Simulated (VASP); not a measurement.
# Mn in VASP: single point with LDA

Aim: the single point of Mn with LDA.

Everything below comes from runs of VASP 6.6.1. Logs are shortened: lines on timing, memory, paths and dates and some standing lists are left out, and cuts for length are marked.

### Step 1. The cell of the first run

The cell holds a single atom in a box, 1 atom: a = 14.000 Å, b = 14.400 Å, c = 14.800 Å, α = 90.00°, β = 90.00°, γ = 90.00°.

### Step 2. Single point, LDA, collinear spin, ferromagnetic start

File INCAR:

```
  PREC = Accurate
  ENCUT = 400
  EDIFF = 1E-6
  ISMEAR = -1
  SIGMA = 0.01
  LREAL = False
  LASPH = True
  NELM = 200
  ALGO = Normal
  ISIF = 2
  LWAVE = False
  LCHARG = False
  ISPIN = 2
  MAGMOM = 3
  LORBIT = 11
  LMAXMIX = 4
  NBANDS = 16
  ISYM = 0
  GGA_COMPAT = False
```

File KPOINTS:

```
Automatic mesh
0
Gamma
  1 1 1
```

File POSCAR:

```
Mn
1.0
   14.0000000000      0.0000000000      0.0000000000
    0.0000000000     14.4000000000      0.0000000000
    0.0000000000      0.0000000000     14.8000000000
Mn
1
Direct
    0.5000000000      0.5000000000      0.5000000000
```

Potentials or basis: VASP PAW LDA potentials, release 64 (Mn_pv).

On the command line:

```bash
cat potpaw_LDA.64/Mn_pv/POTCAR > POTCAR
mpirun -np 1 vasp_gam > vasp.out
```

OUTCAR:

```text
PREC = Accurate
   ENCUT = 400
   EDIFF = 1E-6
   ISMEAR = -1
   LREAL = False
   LASPH = True
   NELM = 200
   ISIF = 2
   ISPIN = 2
   LORBIT = 11
   ISYM = 0

 ion  position               nearest neighbor table
   1  0.500  0.500  0.500-

IMPORTANT INFORMATION: All symmetrisations will be switched off!
NOSYMM: (Re-)initialisation of all symmetry stuff for point group C_1.

----------------------------------------------------------------------------------------

                                     Primitive cell

  volume of cell :    2983.6800

  direct lattice vectors                    reciprocal lattice vectors
    14.000000000  0.000000000  0.000000000     0.071428571  0.000000000  0.000000000
     0.000000000 14.400000000  0.000000000     0.000000000  0.069444444  0.000000000
     0.000000000  0.000000000 14.800000000     0.000000000  0.000000000  0.067567568

  length of vectors
    14.000000000 14.400000000 14.800000000     0.071428571  0.069444444  0.067567568

  position of ions in fractional coordinates (direct lattice)
     0.500000000  0.500000000  0.500000000

  ion indices of the primitive-cell ions
   primitive index   ion index
                 1           1

----------------------------------------------------------------------------------------

 KPOINTS: Automatic mesh

Automatic generation of k-mesh.
 Grid dimensions read from file:
 generate k-points for:    1    1    1

 Generating k-lattice:

  Cartesian coordinates                     Fractional coordinates (reciprocal lattice)
     0.071428571  0.000000000  0.000000000     1.000000000  0.000000000  0.000000000
     0.000000000  0.069444444  0.000000000     0.000000000  1.000000000  0.000000000
     0.000000000  0.000000000  0.067567568     0.000000000  0.000000000  1.000000000

  Length of vectors
     0.071428571  0.069444444  0.067567568

  Shift w.r.t. Gamma in fractional coordinates (k-lattice)
     0.000000000  0.000000000  0.000000000

 Subroutine IBZKPT returns following result:
 ===========================================

 Found      1 irreducible k-points:

 Following reciprocal coordinates:
            Coordinates               Weight
  0.000000  0.000000  0.000000      1.000000
   k-points           NKPTS =      1   k-points in BZ     NKDIM =      1   number of bands    NBANDS=     16
   number of dos      NEDOS =    301   number of ions     NIONS =      1
   total plane-waves  NPLWV = 903168
   dimension x,y,z NGX =    96 NGY =   96 NGZ =   98
   dimension x,y,z NGXF=   192 NGYF=  192 NGZF=  196
   ions per type =               1
   NGX,Y,Z   is equivalent  to a cutoff of  11.40, 11.08, 11.01 a.u.
   NGXF,Y,Z  is equivalent  to a cutoff of  22.80, 22.17, 22.02 a.u.
 SYSTEM =  unknown system
   PREC   = accura    normal or accurate (medium, high low for compatibility)
   ISTART =      0    job   : 0-new  1-cont  2-samecut
   ICHARG =      2    charge: 1-file 2-atom 10-const
   ISPIN  =      2    spin polarized calculation?
   LNONCOLLINEAR =      F non collinear calculations
   LSORBIT =      F    spin-orbit coupling
   LASPH  =      T    aspherical Exc in radial PAW
   ENCUT  =  400.0 eV  29.40 Ry    5.42 a.u.  22.83 23.48 24.14*2*pi/ulx,y,z
   NELM   =    200;   NELMIN=  2; NELMDL= -5     # of ELM steps
   EDIFF  = 0.1E-05   stopping-criterion for ELM
   LREAL  =      F    real-space projection
   EDIFFG = 0.1E-04   stopping-criterion for IOM
   NSW    =      0    number of steps for IOM
   IBRION =     -1    ionic relax: 0-MD 1-quasi-New 2-CG
   NFREE  =      0    steps in history (QN), initial steepest desc. (CG)
   ISIF   =      2    stress and relaxation
   ISYM   =      0    0-nonsym 1-usesym 2-fastsym
   POTIM  = 0.5000    time-step for ionic-motion
   TEBEG  =    0.0;   TEEND  =   0.0 temperature during run
   PSTRESS=    0.0 pullay stress
   NELECT =      13.0000    total number of electrons
   NUPDOWN=      -1.0000    fix difference up-down
   EMIN   =  10.00;   EMAX   =-10.00  energy-range for DOS
   EFERMI =   0.00;   METHOD = LEGACY
   ISMEAR =    -1;   SIGMA  =   0.01  broadening in eV -4-tet -1-fermi 0-gaus
   EFERMI_NEDOS =   21; number of points for ismear=-14 and -15
   IALGO  =     38    algorithm
   IMIX   =      4    mixing-type and parameters
     AMIX     =   0.40;   BMIX     =  1.00
     AMIX_MAG =   1.60;   BMIX_MAG =  1.00
  volume/ion in A,a.u.               =    2983.68     20134.87
  Fermi-wavevector in a.u.,A,eV,Ry     =   0.267386  0.505286  0.972752  0.071495
  Thomas-Fermi vector in A             =   1.102613
   LORBIT       =     11    0 simple, 1 ext, 2 COOP (PROOUT), +10 PAW based schemes
   GGA     = CA    functional components
   LHFCALC =     F    Hartree Fock is set to
   AEXX    =    0.0000 exact exchange contribution
   IVDW    =     0    specifies the selected vdW correction
   LEPSILON=     F    determine dielectric tensor
   LRPA    =     F    only Hartree local field effects (RPA)
 spin polarized calculation
  energy-cutoff  :      400.00
  volume of cell :     2983.68
 maximum number of plane-waves:     27122
 NGX is ok and might be reduce to    90

 number of electron      12.9999995 magnetization       4.9998947

 Free energy of the ion-electron system (eV)
  ---------------------------------------------------
  ext. energy  EPLUGINS =         0.00000000
  ---------------------------------------------------
  free energy    TOTEN  =        -4.60766068 eV

  energy without entropy =       -4.60766067  energy(sigma->0) =       -4.60766068

 E-fermi :  -4.4259     XC(G=0):  -0.3853

 val. band max:       -4.5979976062   @ k =   0.0000   0.0000   0.0000
 cond. band min:      -4.2377749892   @ k =   0.0000   0.0000   0.0000
 fundamental gap:      0.3602226170
 Fermi energy:        -4.4259247948

 spin component 1

 k-point     1 :       0.0000    0.0000    0.0000
  band No.  band energies     occupation
      1     -55.8141      1.00000
      2     -55.8141      1.00000
      3     -55.8141      1.00000
      4      -8.2586      1.00000
      5      -8.2586      1.00000
      6      -8.2586      1.00000
[... 8 lines left out ...]
     15       0.5884      0.00000
     16       0.6913      0.00000
 Fermi energy:        -4.4259247948

 spin component 2

 k-point     1 :       0.0000    0.0000    0.0000
  band No.  band energies     occupation
      1     -51.1634      1.00000
      2     -51.1634      1.00000
      3     -51.1634      1.00000
      4      -4.5980      1.00000
      5      -4.2378      0.00000
      6      -4.2378      0.00000
[... 8 lines left out ...]
     15       0.5902      0.00000
     16       0.7401      0.00000

------------------------ aborting loop because EDIFF is reached ----------------------------------------

  FORCE on cell =-STRESS in cart. coord.  units (eV):
  Direction    XX          YY          ZZ          XY          YZ          ZX
  --------------------------------------------------------------------------------------
  -------------------------------------------------------------------------------------
  Total       -0.1048939     -0.1025368     -0.1008794     -0.0000165      0.0000351     -0.0000291
  in kB       -0.0563260     -0.0550602     -0.0541703     -0.0000089      0.0000188     -0.0000156
  external PRESSURE =      -0.0551855 kB  Pullay stress =       0.0000000 kB

 VOLUME and BASIS-vectors are now :
 -----------------------------------------------------------------------------
  energy-cutoff  :      400.00
  volume of cell :     2983.68
      direct lattice vectors                 reciprocal lattice vectors
    14.000000000  0.000000000  0.000000000     0.071428571  0.000000000  0.000000000
     0.000000000 14.400000000  0.000000000     0.000000000  0.069444444  0.000000000
     0.000000000  0.000000000 14.800000000     0.000000000  0.000000000  0.067567568

 POSITION                                       TOTAL-FORCE (eV/Angst)
 -----------------------------------------------------------------------------------
      7.00000      7.20000      7.40000         0.000000      0.000000     -0.000001
 -----------------------------------------------------------------------------------
    total drift:                                0.000000      0.000000     -0.000001

  FREE ENERGIE OF THE ION-ELECTRON SYSTEM (eV)
  ---------------------------------------------------
  free  energy   TOTEN  =        -4.6076606821 eV

  energy  without entropy=       -4.6076606693  energy(sigma->0) =       -4.60766068

 total charge

# of ion       s       p       d       tot
------------------------------------------
    1        0.556   5.970   4.641  11.168

 magnetization (x)

# of ion       s       p       d       tot
------------------------------------------
    1        0.052  -0.002   4.641   4.690
```

stdout:

```text
POSCAR found type information on POSCAR Mn
 POSCAR found :  1 types and       1 ions
 scaLAPACK will be used
 LDA part: xc-table for (Slater(with rela. corr.)+CA(PZ))
 , standard interpolation
 POSCAR, INCAR and KPOINTS ok, starting setup
 FFT: planning ... GRIDC
 FFT: planning ... GRID_SOFT
 FFT: planning ... GRID
 WAVECAR not read
 entering main loop
```

It took 3.2 min on 1 thread of Intel Xeon 8481C, shared host; peak memory 1.1 GiB.

Results:

```
Free energy                                           : -4.6077 eV
Pressure                                              : 0.0 GPa
Band gap on the k mesh                                : 0.36 eV
Net moment                                            : 5.00 μB per cell
Site moments                                          : Mn +4.69 μB
Valence electrons inside the program's atomic spheres : Mn 11.17
```

Levels at points of the mesh, in eV from the valence-band top:
Spin up:
```
           k point  band 7  band 8  band 9  band 10  band 11  band 12
(0.00, 0.00, 0.00)   -3.66   -3.66   -0.98     3.03     3.03     3.03
```
Spin down:
| k point | band 2 | band 3 | band 4 | band 5 | band 6 | band 7 |
| --- | --- | --- | --- | --- | --- | --- |
| (0.00, 0.00, 0.00) | -46.57 | -46.57 | 0.00 | 0.36 | 0.36 | 0.36 |
